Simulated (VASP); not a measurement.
# Tm3BF (P4/mmm) in VASP: relaxation of cell and atoms with PBE

Aim: the relaxation of cell and atoms of Tm3BF with PBE.

Program: VASP 6.6.1. These are calculated values, not measurements. Logs are shortened: lines on timing, memory, paths and dates and some standing lists are left out, and cuts for length are marked.

**1. The cell of the first run**

The structure is tetragonal, space group P4/mmm (No. 123). Conventional cell: a = 4.908 Å, b = 4.908 Å, c = 5.029 Å, α = 90.00°, β = 90.00°, γ = 90.00°. Within 3.2 Å of Tm (site symmetry mmm) lie 2 B at 2.45 Å and 2 F at 2.45 Å. Within 3.3 Å of Tm (site symmetry 4/mmm) lie 2 B at 2.51 Å. Within 3.2 Å of B (site symmetry 4/mmm) lie 6 Tm at 2.45 to 2.51 Å. F (site symmetry 4/mmm) has 4 Tm at 2.45 Å within 3.2 Å.

The cell was generated, and may not be a known phase.

**2. Relaxation of cell and atoms, PBE**

INCAR reads:

```
PREC = Accurate
ENCUT = 600
EDIFF = 1E-7
ISMEAR = 0
SIGMA = 0.1
LREAL = False
LASPH = True
NELM = 200
ALGO = Normal
ISIF = 3
LWAVE = False
LCHARG = False
GGA = PE
IBRION = 2
NSW = 100
EDIFFG = -0.01
GGA_COMPAT = False
NELMIN = 4
LMAXMIX = 6
```

KPOINTS reads:

```
Automatic mesh
0
Gamma
  8 8 8
```

POSCAR reads:

```
Tm3BF
1.0
    4.9075103098      0.0000000000      0.0000000000
    0.0000000000      4.9075103098      0.0000000000
    0.0000000000      0.0000000000      5.0289791280
Tm B F
3 1 1
Direct
    0.5000000000      0.0000000000      0.0000000000
    0.5000000000      0.5000000000      0.5000000000
    0.0000000000      0.5000000000      0.0000000000
    0.5000000000      0.5000000000      0.0000000000
    0.0000000000      0.0000000000      0.0000000000
```

Potentials or basis: VASP PAW PBE potentials, release 64 (Tm_3, B, F), 4f in core.

Started as:

```sh
cat potpaw_PBE.64/Tm_3/POTCAR potpaw_PBE.64/B/POTCAR potpaw_PBE.64/F/POTCAR > POTCAR
mpirun -np 1 vasp_std > vasp.out
```

OUTCAR:

```text
PREC = Accurate
   ENCUT = 600
   EDIFF = 1E-7
   ISMEAR = 0
   LREAL = False
   LASPH = True
   NELM = 200
   ISIF = 3
   GGA = PE
   IBRION = 2
   NSW = 100
   EDIFFG = -0.01
   NELMIN = 4

 ion  position               nearest neighbor table
   1  0.500  0.000  0.000-   4 2.45   5 2.45   4 2.45   5 2.45   3 3.47   3 3.47   3 3.47   3 3.47
                             2 3.51   2 3.51   2 3.51   2 3.51
   2  0.500  0.500  0.500-   4 2.51   4 2.51   1 3.51   1 3.51   3 3.51   3 3.51   1 3.51   1 3.51
                             3 3.51   3 3.51
   3  0.000  0.500  0.000-   4 2.45   5 2.45   5 2.45   4 2.45   1 3.47   1 3.47   1 3.47   1 3.47
                             2 3.51   2 3.51   2 3.51   2 3.51
   4  0.500  0.500  0.000-   1 2.45   3 2.45   1 2.45   3 2.45   2 2.51   2 2.51
   5  0.000  0.000  0.000-   1 2.45   3 2.45   3 2.45   1 2.45

  LATTYP: Found a simple tetragonal cell.
 ALAT       =     4.9075103098
 C/A-ratio  =     1.0247516175

  Lattice vectors:

 A1 = (   4.9075103098,   0.0000000000,   0.0000000000)
 A2 = (   0.0000000000,   4.9075103098,   0.0000000000)
 A3 = (   0.0000000000,   0.0000000000,   5.0289791280)

Analysis of symmetry for initial positions (statically):
=====================================================================
 Subroutine PRICEL returns:
 Original cell was already a primitive cell.

 Routine SETGRP: Setting up the symmetry group for a
 simple tetragonal supercell.

 Subroutine GETGRP returns: Found 16 space group operations
 (whereof 16 operations were pure point group operations)
 out of a pool of 16 trial point group operations.

The static configuration has the point symmetry D_4h.

Analysis of symmetry for dynamics (positions and initial velocities):
=====================================================================
 Subroutine PRICEL returns:
 Original cell was already a primitive cell.

 Routine SETGRP: Setting up the symmetry group for a
 simple tetragonal supercell.

 Subroutine GETGRP returns: Found 16 space group operations
 (whereof 16 operations were pure point group operations)
 out of a pool of 16 trial point group operations.

The dynamic configuration has the point symmetry D_4h.

 Subroutine INISYM returns: Found 16 space group operations
 (whereof 16 operations are pure point group operations),
 and found     1 'primitive' translations

----------------------------------------------------------------------------------------

                                     Primitive cell

  volume of cell :     121.1162

  direct lattice vectors                    reciprocal lattice vectors
     4.907510310  0.000000000  0.000000000     0.203769312  0.000000000  0.000000000
     0.000000000  4.907510310  0.000000000     0.000000000  0.203769312  0.000000000
     0.000000000  0.000000000  5.028979128     0.000000000  0.000000000  0.198847514

  length of vectors
     4.907510310  4.907510310  5.028979128     0.203769312  0.203769312  0.198847514

  position of ions in fractional coordinates (direct lattice)
     0.500000000  0.000000000  0.000000000
     0.500000000  0.500000000  0.500000000
     0.000000000  0.500000000  0.000000000
     0.500000000  0.500000000  0.000000000
     0.000000000  0.000000000  0.000000000

  ion indices of the primitive-cell ions
   primitive index   ion index
                 1           1
                 2           2
                 3           3
                 4           4
                 5           5

----------------------------------------------------------------------------------------

 KPOINTS: Automatic mesh

Automatic generation of k-mesh.
 Grid dimensions read from file:
 generate k-points for:    8    8    8

 Generating k-lattice:

  Cartesian coordinates                     Fractional coordinates (reciprocal lattice)
     0.025471164  0.000000000  0.000000000     0.125000000  0.000000000  0.000000000
     0.000000000  0.025471164  0.000000000     0.000000000  0.125000000  0.000000000
     0.000000000  0.000000000  0.024855939     0.000000000  0.000000000  0.125000000

  Length of vectors
     0.025471164  0.025471164  0.024855939

  Shift w.r.t. Gamma in fractional coordinates (k-lattice)
     0.000000000  0.000000000  0.000000000

 Subroutine IBZKPT returns following result:
 ===========================================

 Found     75 irreducible k-points:

 Following reciprocal coordinates:
            Coordinates               Weight
  0.000000  0.000000  0.000000      1.000000
  0.125000  0.000000  0.000000      4.000000
  0.250000  0.000000  0.000000      4.000000
  0.375000  0.000000  0.000000      4.000000
  0.500000  0.000000  0.000000      2.000000
  0.125000  0.125000  0.000000      4.000000
[... 16 lines left out ...]
  0.375000  0.125000  0.125000     16.000000
  0.500000  0.125000  0.125000      8.000000
 [... further k-points ...]
   k-points           NKPTS =     75   k-points in BZ     NKDIM =     75   number of bands    NBANDS=     22
   number of dos      NEDOS =    301   number of ions     NIONS =      5
   total plane-waves  NPLWV =  64000
   dimension x,y,z NGX =    40 NGY =   40 NGZ =   40
   dimension x,y,z NGXF=    80 NGYF=   80 NGZF=   80
   ions per type =               3   1   1
   NGX,Y,Z   is equivalent  to a cutoff of  13.55, 13.55, 13.22 a.u.
   NGXF,Y,Z  is equivalent  to a cutoff of  27.10, 27.10, 26.45 a.u.
 SYSTEM =  unknown system
   PREC   = accura    normal or accurate (medium, high low for compatibility)
   ISTART =      0    job   : 0-new  1-cont  2-samecut
   ICHARG =      2    charge: 1-file 2-atom 10-const
   ISPIN  =      1    spin polarized calculation?
   LNONCOLLINEAR =      F non collinear calculations
   LSORBIT =      F    spin-orbit coupling
   LASPH  =      T    aspherical Exc in radial PAW
   ENCUT  =  600.0 eV  44.10 Ry    6.64 a.u.   9.80  9.80 10.04*2*pi/ulx,y,z
   NELM   =    200;   NELMIN=  4; NELMDL= -5     # of ELM steps
   EDIFF  = 0.1E-06   stopping-criterion for ELM
   LREAL  =      F    real-space projection
   EDIFFG = -.1E-01   stopping-criterion for IOM
   NSW    =    100    number of steps for IOM
   IBRION =      2    ionic relax: 0-MD 1-quasi-New 2-CG
   NFREE  =      1    steps in history (QN), initial steepest desc. (CG)
   ISIF   =      3    stress and relaxation
   ISYM   =      2    0-nonsym 1-usesym 2-fastsym
   POTIM  = 0.5000    time-step for ionic-motion
   TEBEG  =    0.0;   TEEND  =   0.0 temperature during run
   PSTRESS=    0.0 pullay stress
   NELECT =      37.0000    total number of electrons
   NUPDOWN=      -1.0000    fix difference up-down
   EMIN   =  10.00;   EMAX   =-10.00  energy-range for DOS
   EFERMI =   0.00;   METHOD = LEGACY
   ISMEAR =     0;   SIGMA  =   0.10  broadening in eV -4-tet -1-fermi 0-gaus
   EFERMI_NEDOS =   21; number of points for ismear=-14 and -15
   IALGO  =     38    algorithm
   IMIX   =      4    mixing-type and parameters
     AMIX     =   0.40;   BMIX     =  1.00
     AMIX_MAG =   1.60;   BMIX_MAG =  1.00
  volume/ion in A,a.u.               =      24.22       163.47
  Fermi-wavevector in a.u.,A,eV,Ry     =   1.102575  2.083564 16.540204  1.215671
  Thomas-Fermi vector in A             =   2.239020
   LORBIT       =      0    0 simple, 1 ext, 2 COOP (PROOUT), +10 PAW based schemes
   GGA     = PE    functional components
   LHFCALC =     F    Hartree Fock is set to
   AEXX    =    0.0000 exact exchange contribution
   IVDW    =     0    specifies the selected vdW correction
   LEPSILON=     F    determine dielectric tensor
   LRPA    =     F    only Hartree local field effects (RPA)
 conjugate gradient relaxation of ions
 non-spin polarized calculation
 Gauss-broadening in eV      SIGMA  =   0.10
  energy-cutoff  :      600.00
  volume of cell :      121.12
 maximum number of plane-waves:      4068
 NGX is ok and might be reduce to    40
   NGX = 19   NGY = 19   NGZ = 21

--------------------------------------- Ionic step        1  -------------------------------------------

 number of electron      36.9999999 magnetization

 Free energy of the ion-electron system (eV)
  ---------------------------------------------------
  ext. energy  EPLUGINS =         0.00000000
  ---------------------------------------------------
  free energy    TOTEN  =       -26.12693770 eV

  energy without entropy =      -26.10748999  energy(sigma->0) =      -26.11721385

------------------------ aborting loop because EDIFF is reached ----------------------------------------

  FORCE on cell =-STRESS in cart. coord.  units (eV):
  Direction    XX          YY          ZZ          XY          YZ          ZX
  --------------------------------------------------------------------------------------
  -------------------------------------------------------------------------------------
  Total        0.6935346      0.6935346      0.5676109      0.0000000      0.0000000      0.0000000
  in kB        9.1743741      9.1743741      7.5086014      0.0000000      0.0000000      0.0000000
  external PRESSURE =       8.6191165 kB  Pullay stress =       0.0000000 kB

 VOLUME and BASIS-vectors are now :
 -----------------------------------------------------------------------------
  energy-cutoff  :      600.00
  volume of cell :      121.12
      direct lattice vectors                 reciprocal lattice vectors
     4.907510310  0.000000000  0.000000000     0.203769312  0.000000000  0.000000000
     0.000000000  4.907510310  0.000000000     0.000000000  0.203769312  0.000000000
     0.000000000  0.000000000  5.028979128     0.000000000  0.000000000  0.198847514
[... 118 lines left out ...]
 POSITION                                       TOTAL-FORCE (eV/Angst)
 -----------------------------------------------------------------------------------
      2.46623      0.00000      0.00000         0.000000     -0.000000      0.000000
      2.46623      2.46623      2.52495         0.000000      0.000000      0.000000
      0.00000      2.46623     -0.00000         0.000000     -0.000000      0.000000
      2.46623      2.46623     -0.00000         0.000000     -0.000000      0.000000
      0.00000      0.00000      0.00000         0.000000     -0.000000      0.000000
 -----------------------------------------------------------------------------------
    total drift:                               -0.000000      0.000000     -0.000000

  FREE ENERGIE OF THE ION-ELECTRON SYSTEM (eV)
  ---------------------------------------------------
  free  energy   TOTEN  =       -26.1315027698 eV

  energy  without entropy=      -26.1116571521  energy(sigma->0) =      -26.12157996

--------------------------------------- Ionic step        5  -------------------------------------------

 number of electron      37.0000004 magnetization

 Free energy of the ion-electron system (eV)
  ---------------------------------------------------
  ext. energy  EPLUGINS =         0.00000000
  ---------------------------------------------------
  free energy    TOTEN  =       -26.13155099 eV

  energy without entropy =      -26.11169653  energy(sigma->0) =      -26.12162376

 E-fermi :   2.3818     XC(G=0):  -9.1892

 val. band max:        2.3797252685   @ k =   0.1250   0.1250   0.2500
 cond. band min:       2.3894088543   @ k =   0.5000   0.5000   0.2500
 fundamental gap:      0.0096835858
 Fermi energy:         2.3818101880

 k-point     1 :       0.0000    0.0000    0.0000
  band No.  band energies     occupation
      1     -23.4910      2.00000
      2     -23.4910      2.00000
      3     -23.4030      2.00000
      4     -23.2963      2.00000
      5     -23.2963      2.00000
      6     -23.2660      2.00000
[... 14 lines left out ...]
     21       2.9224      0.00000
     22       2.9224      0.00000
[... 552 lines left out ...]
  band No.  band energies     occupation
      1     -24.1427      2.00000
      2     -23.3803      2.00000
      3     -23.3486      2.00000
      4     -23.3472      2.00000
      5     -23.3030      2.00000
      6     -23.2404      2.00000
[... 14 lines left out ...]
     21       3.3622      0.00000
     22       3.4796      0.00000

 [... further k-points ...]

------------------------ aborting loop because EDIFF is reached ----------------------------------------

  FORCE on cell =-STRESS in cart. coord.  units (eV):
  Direction    XX          YY          ZZ          XY          YZ          ZX
  --------------------------------------------------------------------------------------
  -------------------------------------------------------------------------------------
  Total       -0.0177671     -0.0177671      0.0057127      0.0000000      0.0000000      0.0000000
  in kB       -0.2316330     -0.2316330      0.0744778      0.0000000      0.0000000      0.0000000
  external PRESSURE =      -0.1295961 kB  Pullay stress =       0.0000000 kB

 VOLUME and BASIS-vectors are now :
 -----------------------------------------------------------------------------
  energy-cutoff  :      600.00
  volume of cell :      122.89
      direct lattice vectors                 reciprocal lattice vectors
     4.931146361  0.000000000  0.000000000     0.202792602  0.000000000  0.000000000
     0.000000000  4.931146361 -0.000000000     0.000000000  0.202792602 -0.000000000
     0.000000000  0.000000000  5.053945910    -0.000000000  0.000000000  0.197865196

 POSITION                                       TOTAL-FORCE (eV/Angst)
 -----------------------------------------------------------------------------------
      2.46557      4.93115      5.05395         0.000000     -0.000000      0.000000
      2.46557      2.46557      2.52697         0.000000      0.000000      0.000000
      0.00000      2.46557      5.05395         0.000000     -0.000000      0.000000
      2.46557      2.46557      5.05395         0.000000      0.000000      0.000000
      0.00000      4.93115      5.05395         0.000000     -0.000000      0.000000
 -----------------------------------------------------------------------------------
    total drift:                               -0.000000      0.000000      0.000000

  FREE ENERGIE OF THE ION-ELECTRON SYSTEM (eV)
  ---------------------------------------------------
  free  energy   TOTEN  =       -26.1315509877 eV

  energy  without entropy=      -26.1116965269  energy(sigma->0) =      -26.12162376

 reached required accuracy - stopping structural energy minimisation
```

Wall time 7.1 min (1 thread of AMD EPYC 9R45 (Zen 5), shared host); peak memory 0.4 GiB.

Results:

```yaml
Free_energy: -26.1316 eV
Relaxed_volume: 24.58 Å³/atom
Relaxed_cell: a = 4.931 Å, b = 4.931 Å, c = 5.054 Å, α = 90.00°, β = 90.00°, γ = 90.00°
Space_group_after_relaxing_to_0.1_Å: P4/mmm (No. 123)
Energy_gained_by_relaxing: 0.9 meV/atom
Ionic_steps: 5
Pressure_after_relaxing: 0.0 GPa
Band_gap_on_the_k_mesh: zero (an odd number of electrons rules out a gap without spin polarisation)
```

Step by step:
```tsv
step	energy change (eV)	largest force (eV/Å)	pressure (GPa)	volume (Å³)
1	0.0000	0.0000	0.86	121.12
2	-0.0040	0.0000	-0.27	123.41
3	-0.0046	0.0000	0.01	122.82
4	-0.0046	0.0000	-0.01	122.86
5	-0.0046	0.0000	-0.01	122.89
```

Final structure:
```xyz
5
Lattice="4.9311 0.0000 0.0000 0.0000 4.9311 0.0000 0.0000 0.0000 5.0539" Properties=species:S:1:pos:R:3 pbc="T T T"
Tm    2.4656    4.9311    5.0539
Tm    2.4656    2.4656    2.5270
Tm    0.0000    2.4656    5.0539
B     2.4656    2.4656    5.0539
F     0.0000    4.9311    5.0539
```

Caveat: spin-orbit coupling is left out, which moves the levels of the heavy elements; the 4f electrons are frozen in the core, so they carry no moment and show no levels; an odd number of electrons without spin polarisation forces a metal; a magnetic or distorted state may lie lower; the run has no spin polarisation. Spin polarisation is off, so any magnetic state and its effect on volume and gap are missing.
